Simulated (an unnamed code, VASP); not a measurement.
# Two plane-wave programs on Hf8HN8

```xyz
17
Lattice="0.0000 4.5479 4.5479 4.5479 0.0000 4.5479 4.5479 4.5479 0.0000" Properties=species:S:1:pos:R:3 pbc="T T T"
Hf    0.0106    0.0120   -0.0107
Hf    2.2620    2.2634   -0.0107
Hf    2.2680    0.0061    2.2801
Hf    4.5588    2.2632    2.2861
Hf    0.0047    2.2693    2.2799
Hf    2.2619    4.5601    2.2859
Hf    2.2679    2.2691    4.5431
Hf    4.5528    4.5540    4.5431
N     2.2891    2.2904    2.2589
N     4.5315    4.5328    2.2589
N     4.4786    2.3433    4.6172
N     6.8369    4.5328    4.5644
N     2.3420    4.4799    4.6172
N     4.5315    6.8382    4.5643
N     4.4786    4.4799    6.7538
N     6.8899    6.8912    6.7538
H     1.1364    1.1377   -1.1363
```

Alike in both runs: functional PBE; k mesh 4 × 4 × 4; occupations methfessel-paxton of order 1, width 0.1 eV; no spin polarisation.

The unnamed code relaxed the structure, and its values are those at the end. VASP's run is a single point on that final structure, the one shown.

|  | VASP | unnamed code |
| --- | --- | --- |
| version | VASP 6.6.1 | unnamed code |
| potentials or method | VASP PAW PBE potentials, release 64 (Hf_pv, N, H), cutoff 520 eV | plane-wave PAW DFT |
| valence electrons in the cell | 121 | 249 |

|  | VASP | unnamed code | unnamed code less VASP |
| --- | --- | --- | --- |
| rms of the force components (eV/Å) | 0.010 | 0.011 | +0.0011 |

With one functional, cell and mesh, what is left measures potentials, basis and numerics. VASP's potentials hold 121 valence electrons a cell and the unnamed code's 249, so a difference there can come from the potentials and not from the codes.

Neither program's run includes spin-orbit coupling.

Time and hardware:

|  | unnamed code | VASP |
| --- | --- | --- |
| wall time | 33 s | not given |
| run on | 8 threads | 1 core |
| processor | AMD EPYC 9R45 (Zen 5) | AMD EPYC 9R45 (Zen 5) |
| launch command | `dft run input.yaml --threads 8 --pin off --max-ram 18841MiB --backend cpu --events-out ev --progress --plain --runs-dir out` | `mpirun -np 1 vasp_std > vasp.out` |

Each run was timed once on a shared host, so it is rough. The unnamed code's time covers its whole relaxation, of 5 steps. The unnamed code was a development build. These times show the scale of the cost.
